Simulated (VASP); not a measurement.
Set up this calculation in VASP 6.6.1, as the native input.

* Task: single point
* Functional: PBEsol
* Potentials or basis: VASP PAW PBE potentials, release 64 (S, Hf_pv)
* Cutoff: 450 eV
* k mesh: 7 × 3 × 1
* Occupations: gaussian, width 0.05 eV
* Spin: no spin polarisation
* Dipole correction: yes
* Second try: not_converged
* Further INCAR settings: ALGO = Normal; EDIFF = 1e-06; NBANDS = 81; AMIX = 0.1; BMIX = 0.0001; NELMDL = -8

The structure of HfS2 lies in POSCAR:

```
HfS2
1.0
    3.5922573142      0.0000000000      0.0000000000
    0.0000000000      8.6064923829      0.0000000000
    0.0000000000      0.0000000000     27.5115988785
S Hf
12 6
Direct
    0.0000000000      0.2905928979      0.2726122910
    0.5000000000      0.9707277685      0.3227592078
    0.5000000000      0.5519135643      0.3507399200
    0.0000000000      0.2320484349      0.4008868368
    0.0000000000      0.8132342308      0.4288675491
    0.5000000000      0.4933691013      0.4790144658
    0.5000000000      0.0745548972      0.5069951781
    0.0000000000      0.7546897677      0.5571420948
    0.0000000000      0.3358755636      0.5851228071
    0.5000000000      0.0160104341      0.6352697238
    0.5000000000      0.5971962300      0.6632504361
    0.0000000000      0.2773311006      0.7133973528
    0.5000000000      0.2613206664      0.3367495639
    0.0000000000      0.5226413328      0.4148771929
    0.5000000000      0.7839619992      0.4930048219
    0.0000000000      0.0452826657      0.5711324509
    0.5000000000      0.3066033321      0.6492600800
    0.0000000000      0.5679239985      0.7273877090
```

One way to write it, as run:

INCAR

```
SYSTEM = HfS2
  PREC = Accurate
  ENCUT = 450
  EDIFF = 1E-6
  ISMEAR = 0
  SIGMA = 0.05
  LREAL = .FALSE.
  LASPH = .TRUE.
  NELM = 300
  ALGO = Normal
  ISIF = 2
  LWAVE = .FALSE.
  LCHARG = .FALSE.
  LDIPOL = .TRUE.
  IDIPOL = 3
  DIPOL = 0.5 0.5 0.506
  GGA = PS
  NBANDS = 81
  GGA_COMPAT = .FALSE.
  NELMDL = -8
  AMIX = 0.1
  BMIX = 1E-4
  AMIX_MAG = 0.4
  BMIX_MAG = 1E-4
  KPAR = 4
```

KPOINTS

```
Automatic mesh
0
G
  7 3 1
  0 0 0
```

Potentials or basis: VASP PAW PBE potentials, release 64 (S, Hf_pv).

Run with:

```sh
$ cat potpaw_PBE.64/S/POTCAR potpaw_PBE.64/Hf_pv/POTCAR > POTCAR
$ mpirun -np 4 vasp_std > vasp.out
```

It gave:

```yaml
Largest_force: 1.881 eV/Å
Band_gap_on_the_k_mesh: zero (bands 66 and 67 overlap by 0.03 eV)
```

Caveat: the PAW data sets were made with another functional, which shifts forces and pressure a little; spin-orbit coupling is left out, which moves the levels of the heavy elements.

Wall time 30 min on 4 MPI ranks on Intel(R) Xeon(R) 6975P-C (Granite Rapids), with other jobs on the host, peak memory 0.82 GiB a rank.
